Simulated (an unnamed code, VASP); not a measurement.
## CaF2 in VASP and in the unnamed code

```
CELL_PARAMETERS angstrom
0.00000 2.72577 2.72577
2.72577 0.00000 2.72577
2.72577 2.72577 0.00000
ATOMIC_POSITIONS crystal
Ca 0.00000 0.00000 0.00000
F 0.25000 0.25000 0.25000
F 0.75000 0.75000 0.75000
```

Alike in both runs: task single point; functional LDA; k mesh 8 × 8 × 8; occupations gaussian, width 0.0928 eV; no spin polarisation.

```csv
,VASP,unnamed code
version,VASP 6.6.1,unnamed code
potentials or method,"VASP PAW LDA potentials, release 64 (Ca_sv, F), cutoff 600 eV",PAW plane waves
valence electrons in the cell,24,24
```

```tsv
	VASP	unnamed code	unnamed code less VASP
gap on the k mesh at the Fermi level (eV)	6.94	6.96	+0.020
pressure (GPa)	-5.7	-6.0	-0.31
```

LDA's correlation is that of Perdew and Zunger in VASP and of Perdew and Wang (1992) in the unnamed code.
